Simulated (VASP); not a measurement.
# KAg3Br3 (Pm-3n) in VASP: single point with PBE

Aim: the single point of KAg3Br3 with PBE.

All numbers are computed with VASP 6.6.1; they aren't measurements. Logs are shortened: lines on timing, memory, paths and dates and some standing lists are left out, and cuts for length are marked.

## Step 1: The cell of the first run

It takes space group Pm-3n (No. 223, cubic). The conventional cell has a = 7.888 Å, b = 7.888 Å, c = 7.888 Å, α = 90.00°, β = 90.00°, γ = 90.00°. Within 5.8 Å of K (site symmetry m-3) lie 12 Ag at 4.41 Å and 12 Br at 4.41 Å. Ag (site symmetry -4m2) has 4 Br at 2.79 Å within 3.7 Å. Within 3.7 Å of Br (site symmetry -4m2) lie 4 Ag at 2.79 Å.

The cell was generated, and may not be a known phase.

## Step 2: Single point, PBE

The input, INCAR:

```
PREC = Accurate
ENCUT = 520
EDIFF = 1E-6
ISMEAR = 0
SIGMA = 0.1
LREAL = False
LASPH = True
NELM = 60
ALGO = Normal
ISIF = 2
LWAVE = False
LCHARG = True
GGA = PE
LELF = True
LVHAR = True
NBANDS = 76
```

The input, KPOINTS:

```
regular mesh
0
Gamma
  6 6 6
```

The input, POSCAR:

```
KAg3Br3
1.0
    7.8876053523      0.0000000000      0.0000000000
    0.0000000000      7.8876053523      0.0000000000
    0.0000000000      0.0000000000      7.8876053523
K Ag Br
2 6 6
Direct
    0.5000000000      0.5000000000      0.5000000000
    0.0000000000      0.0000000000      0.0000000000
    0.5000000000      0.0000000000      0.7500000000
    0.7500000000      0.5000000000      0.0000000000
    0.0000000000      0.7500000000      0.5000000000
    0.5000000000      0.0000000000      0.2500000000
    0.2500000000      0.5000000000      0.0000000000
    0.0000000000      0.2500000000      0.5000000000
    0.0000000000      0.5000000000      0.7500000000
    0.7500000000      0.0000000000      0.5000000000
    0.5000000000      0.7500000000      0.0000000000
    0.0000000000      0.5000000000      0.2500000000
    0.2500000000      0.0000000000      0.5000000000
    0.5000000000      0.2500000000      0.0000000000
```

Potentials or basis: VASP PAW PBE potentials, release 64 (K_sv, Ag, Br).

Run with:

```bash
$ cat potpaw_PBE.64/K_sv/POTCAR potpaw_PBE.64/Ag/POTCAR potpaw_PBE.64/Br/POTCAR > POTCAR
$ mpirun -np 1 vasp_std > vasp.out
```

OUTCAR:

```text
PREC = Accurate
   ENCUT = 520
   EDIFF = 1E-6
   ISMEAR = 0
   LREAL = False
   LASPH = True
   NELM = 60
   ISIF = 2
   GGA = PE

 ion  position               nearest neighbor table
   1  0.500  0.500  0.500-
   2  0.000  0.000  0.000-
   3  0.500  0.000  0.750-  10 2.79  11 2.79  13 2.79  14 2.79
   4  0.750  0.500  0.000-   9 2.79  11 2.79  12 2.79  14 2.79
   5  0.000  0.750  0.500-   9 2.79  10 2.79  12 2.79  13 2.79
   6  0.500  0.000  0.250-  10 2.79  11 2.79  13 2.79  14 2.79
   7  0.250  0.500  0.000-   9 2.79  11 2.79  12 2.79  14 2.79
   8  0.000  0.250  0.500-   9 2.79  10 2.79  12 2.79  13 2.79
   9  0.000  0.500  0.750-   4 2.79   5 2.79   7 2.79   8 2.79
  10  0.750  0.000  0.500-   3 2.79   5 2.79   6 2.79   8 2.79
  11  0.500  0.750  0.000-   3 2.79   4 2.79   6 2.79   7 2.79
  12  0.000  0.500  0.250-   4 2.79   5 2.79   7 2.79   8 2.79
  13  0.250  0.000  0.500-   3 2.79   5 2.79   6 2.79   8 2.79
  14  0.500  0.250  0.000-   3 2.79   4 2.79   6 2.79   7 2.79

  LATTYP: Found a simple cubic cell.
 ALAT       =     7.8876053523

  Lattice vectors:

 A1 = (   7.8876053523,   0.0000000000,   0.0000000000)
 A2 = (   0.0000000000,   7.8876053523,   0.0000000000)
 A3 = (   0.0000000000,   0.0000000000,   7.8876053523)

Analysis of symmetry for initial positions (statically):
=====================================================================
 Subroutine PRICEL returns:
 Original cell was already a primitive cell.

 Routine SETGRP: Setting up the symmetry group for a
 simple cubic supercell.

 Subroutine GETGRP returns: Found 48 space group operations
 (whereof 24 operations were pure point group operations)
 out of a pool of 48 trial point group operations.

The static configuration has the point symmetry T_h .
 The point group associated with its full space group is O_h .

Analysis of symmetry for dynamics (positions and initial velocities):
=====================================================================
 Subroutine PRICEL returns:
 Original cell was already a primitive cell.

 Routine SETGRP: Setting up the symmetry group for a
 simple cubic supercell.

 Subroutine GETGRP returns: Found 48 space group operations
 (whereof 24 operations were pure point group operations)
 out of a pool of 48 trial point group operations.

The dynamic configuration has the point symmetry T_h .
 The point group associated with its full space group is O_h .

 Subroutine INISYM returns: Found 48 space group operations
 (whereof 24 operations are pure point group operations),
 and found     1 'primitive' translations

----------------------------------------------------------------------------------------

                                     Primitive cell

  volume of cell :     490.7220

  direct lattice vectors                    reciprocal lattice vectors
     7.887605352  0.000000000  0.000000000     0.126781191  0.000000000  0.000000000
     0.000000000  7.887605352  0.000000000     0.000000000  0.126781191  0.000000000
     0.000000000  0.000000000  7.887605352     0.000000000  0.000000000  0.126781191

  length of vectors
     7.887605352  7.887605352  7.887605352     0.126781191  0.126781191  0.126781191

  position of ions in fractional coordinates (direct lattice)
     0.500000000  0.500000000  0.500000000
     0.000000000  0.000000000  0.000000000
     0.500000000  0.000000000  0.750000000
     0.750000000  0.500000000  0.000000000
     0.000000000  0.750000000  0.500000000
     0.500000000  0.000000000  0.250000000
     0.250000000  0.500000000  0.000000000
     0.000000000  0.250000000  0.500000000
     0.000000000  0.500000000  0.750000000
     0.750000000  0.000000000  0.500000000
     0.500000000  0.750000000  0.000000000
     0.000000000  0.500000000  0.250000000
     0.250000000  0.000000000  0.500000000
     0.500000000  0.250000000  0.000000000

  ion indices of the primitive-cell ions
   primitive index   ion index
                 1           1
                 2           2
                 3           3
                 4           4
                 5           5
                 6           6
                 7           7
                 8           8
                 9           9
                10          10
                11          11
                12          12
                13          13
                14          14

----------------------------------------------------------------------------------------

 KPOINTS: regular mesh

Automatic generation of k-mesh.
 Grid dimensions read from file:
 generate k-points for:    6    6    6

 Generating k-lattice:

  Cartesian coordinates                     Fractional coordinates (reciprocal lattice)
     0.021130198  0.000000000  0.000000000     0.166666667  0.000000000  0.000000000
     0.000000000  0.021130198  0.000000000     0.000000000  0.166666667  0.000000000
     0.000000000  0.000000000  0.021130198     0.000000000  0.000000000  0.166666667

  Length of vectors
     0.021130198  0.021130198  0.021130198

  Shift w.r.t. Gamma in fractional coordinates (k-lattice)
     0.000000000  0.000000000  0.000000000

 Subroutine IBZKPT returns following result:
 ===========================================

 Found     20 irreducible k-points:

 Following reciprocal coordinates:
            Coordinates               Weight
  0.000000  0.000000  0.000000      1.000000
  0.166667  0.000000  0.000000      6.000000
  0.333333  0.000000  0.000000      6.000000
  0.500000  0.000000  0.000000      3.000000
  0.166667  0.166667  0.000000     12.000000
  0.333333  0.166667  0.000000     24.000000
[... 12 lines left out ...]
  0.500000  0.500000  0.333333      6.000000
  0.500000  0.500000  0.500000      1.000000
   k-points           NKPTS =     20   k-points in BZ     NKDIM =     20   number of bands    NBANDS=     76
   number of dos      NEDOS =    301   number of ions     NIONS =     14
   total plane-waves  NPLWV = 216000
   dimension x,y,z NGX =    60 NGY =   60 NGZ =   60
   dimension x,y,z NGXF=   120 NGYF=  120 NGZF=  120
   ions per type =               2   6   6
   NGX,Y,Z   is equivalent  to a cutoff of  12.65, 12.65, 12.65 a.u.
   NGXF,Y,Z  is equivalent  to a cutoff of  25.29, 25.29, 25.29 a.u.
 SYSTEM =  unknown system
   PREC   = accura    normal or accurate (medium, high low for compatibility)
   ISTART =      0    job   : 0-new  1-cont  2-samecut
   ICHARG =      2    charge: 1-file 2-atom 10-const
   ISPIN  =      1    spin polarized calculation?
   LNONCOLLINEAR =      F non collinear calculations
   LSORBIT =      F    spin-orbit coupling
   LASPH  =      T    aspherical Exc in radial PAW
   ENCUT  =  520.0 eV  38.22 Ry    6.18 a.u.  14.67 14.67 14.67*2*pi/ulx,y,z
   NELM   =     60;   NELMIN=  2; NELMDL= -5     # of ELM steps
   EDIFF  = 0.1E-05   stopping-criterion for ELM
   LREAL  =      F    real-space projection
   EDIFFG = 0.1E-04   stopping-criterion for IOM
   NSW    =      0    number of steps for IOM
   IBRION =     -1    ionic relax: 0-MD 1-quasi-New 2-CG
   NFREE  =      0    steps in history (QN), initial steepest desc. (CG)
   ISIF   =      2    stress and relaxation
   ISYM   =      2    0-nonsym 1-usesym 2-fastsym
   POTIM  = 0.5000    time-step for ionic-motion
   TEBEG  =    0.0;   TEEND  =   0.0 temperature during run
   PSTRESS=    0.0 pullay stress
   NELECT =     126.0000    total number of electrons
   NUPDOWN=      -1.0000    fix difference up-down
   EMIN   =  10.00;   EMAX   =-10.00  energy-range for DOS
   EFERMI =   0.00;   METHOD = LEGACY
   ISMEAR =     0;   SIGMA  =   0.10  broadening in eV -4-tet -1-fermi 0-gaus
   EFERMI_NEDOS =   21; number of points for ismear=-14 and -15
   IALGO  =     38    algorithm
   IMIX   =      4    mixing-type and parameters
     AMIX     =   0.40;   BMIX     =  1.00
     AMIX_MAG =   1.60;   BMIX_MAG =  1.00
  volume/ion in A,a.u.               =      35.05       236.54
  Fermi-wavevector in a.u.,A,eV,Ry     =   1.040527  1.966310 14.730967  1.082696
  Thomas-Fermi vector in A             =   2.175106
   LORBIT       =      0    0 simple, 1 ext, 2 COOP (PROOUT), +10 PAW based schemes
   GGA     = PE    functional components
   LHFCALC =     F    Hartree Fock is set to
   AEXX    =    0.0000 exact exchange contribution
   IVDW    =     0    specifies the selected vdW correction
   LEPSILON=     F    determine dielectric tensor
   LRPA    =     F    only Hartree local field effects (RPA)
 non-spin polarized calculation
 Gauss-broadening in eV      SIGMA  =   0.10
  energy-cutoff  :      520.00
  volume of cell :      490.72
 maximum number of plane-waves:     13264
 NGX is ok and might be reduce to    60

 number of electron     126.0000055 magnetization

 Free energy of the ion-electron system (eV)
  ---------------------------------------------------
  ext. energy  EPLUGINS =         0.00000000
  ---------------------------------------------------
  free energy    TOTEN  =       -33.58742267 eV

  energy without entropy =      -33.57251756  energy(sigma->0) =      -33.57997011

 E-fermi :   3.0298     XC(G=0):  -7.7449

 val. band max:        3.0074365917   @ k =   0.5000   0.3333   0.1667
 cond. band min:       3.0308987598   @ k =   0.5000   0.3333   0.0000
 fundamental gap:      0.0234621681
 Fermi energy:         3.0297548600

 k-point     1 :       0.0000    0.0000    0.0000
  band No.  band energies     occupation
      1     -29.7990      2.00000
      2     -29.7990      2.00000
      3     -13.8233      2.00000
      4     -13.7248      2.00000
      5     -13.7248      2.00000
      6     -13.5970      2.00000
[... 67 lines left out ...]
     74       5.6019      0.00000
     75       5.6019      0.00000
[... 1480 lines left out ...]
     74       5.7512      0.00000
     75       5.7512      0.00000
 [bands above 75 left out]

------------------------ aborting loop because EDIFF is reached ----------------------------------------

  FORCE on cell =-STRESS in cart. coord.  units (eV):
  Direction    XX          YY          ZZ          XY          YZ          ZX
  --------------------------------------------------------------------------------------
  -------------------------------------------------------------------------------------
  Total        0.0408483      0.0408483      0.0408483     -0.0000000      0.0000000      0.0000000
  in kB        0.1333672      0.1333672      0.1333672     -0.0000000      0.0000000      0.0000000
  external PRESSURE =       0.1333672 kB  Pullay stress =       0.0000000 kB

 VOLUME and BASIS-vectors are now :
 -----------------------------------------------------------------------------
  energy-cutoff  :      520.00
  volume of cell :      490.72
      direct lattice vectors                 reciprocal lattice vectors
     7.887605352  0.000000000  0.000000000     0.126781191  0.000000000  0.000000000
     0.000000000  7.887605352  0.000000000     0.000000000  0.126781191  0.000000000
     0.000000000  0.000000000  7.887605352     0.000000000  0.000000000  0.126781191

 POSITION                                       TOTAL-FORCE (eV/Angst)
 -----------------------------------------------------------------------------------
      3.94380      3.94380      3.94380        -0.000000      0.000000     -0.000000
      0.00000      0.00000      0.00000        -0.000000      0.000000     -0.000000
      3.94380      0.00000      5.91570         0.000000      0.000000     -0.000000
      5.91570      3.94380      0.00000         0.000000      0.000000      0.000000
      0.00000      5.91570      3.94380         0.000000     -0.000000     -0.000000
      3.94380      0.00000      1.97190         0.000000      0.000000     -0.000000
      1.97190      3.94380      0.00000        -0.000000     -0.000000      0.000000
      0.00000      1.97190      3.94380        -0.000000      0.000000      0.000000
      0.00000      3.94380      5.91570        -0.000000      0.000000      0.000000
      5.91570      0.00000      3.94380        -0.000000     -0.000000     -0.000000
      3.94380      5.91570      0.00000        -0.000000      0.000000     -0.000000
      0.00000      3.94380      1.97190        -0.000000     -0.000000     -0.000000
      1.97190      0.00000      3.94380         0.000000     -0.000000      0.000000
      3.94380      1.97190      0.00000        -0.000000      0.000000      0.000000
 -----------------------------------------------------------------------------------
    total drift:                                0.000000     -0.000000     -0.000000

  FREE ENERGIE OF THE ION-ELECTRON SYSTEM (eV)
  ---------------------------------------------------
  free  energy   TOTEN  =       -33.5874226727 eV

  energy  without entropy=      -33.5725175564  energy(sigma->0) =      -33.57997011
```

It took 22 min on 1 thread of Intel Xeon 8481C, shared host; peak memory 0.85 GiB.

Results:

```
Free energy            : -33.5874 eV
Pressure               : 0.0 GPa
Band gap on the k mesh : zero (bands 63 and 64 overlap by 1.37 eV)
```

Levels at points of the mesh, in eV from the Fermi level:
```csv
k point,band 59,band 60,band 61,band 62,band 63,band 64,band 65,band 66,band 67,band 68
"(0.00, 0.00, 0.00)",-3.52,-2.65,-2.65,-2.65,-1.80,0.84,0.84,1.20,1.20,1.20
"(0.50, 0.00, 0.00)",-3.16,-3.16,-2.75,-2.75,-0.46,-0.46,0.78,0.78,1.49,1.49
"(0.50, 0.50, 0.00)",-3.24,-3.17,-3.17,-2.80,-0.05,0.25,0.66,0.66,1.37,1.37
"(0.50, 0.50, 0.50)",-3.34,-3.34,-3.34,-3.34,0.91,0.91,0.91,0.91,0.91,0.91
```

The gap in the log of VASP goes by the Fermi energy; the results here count the filled bands.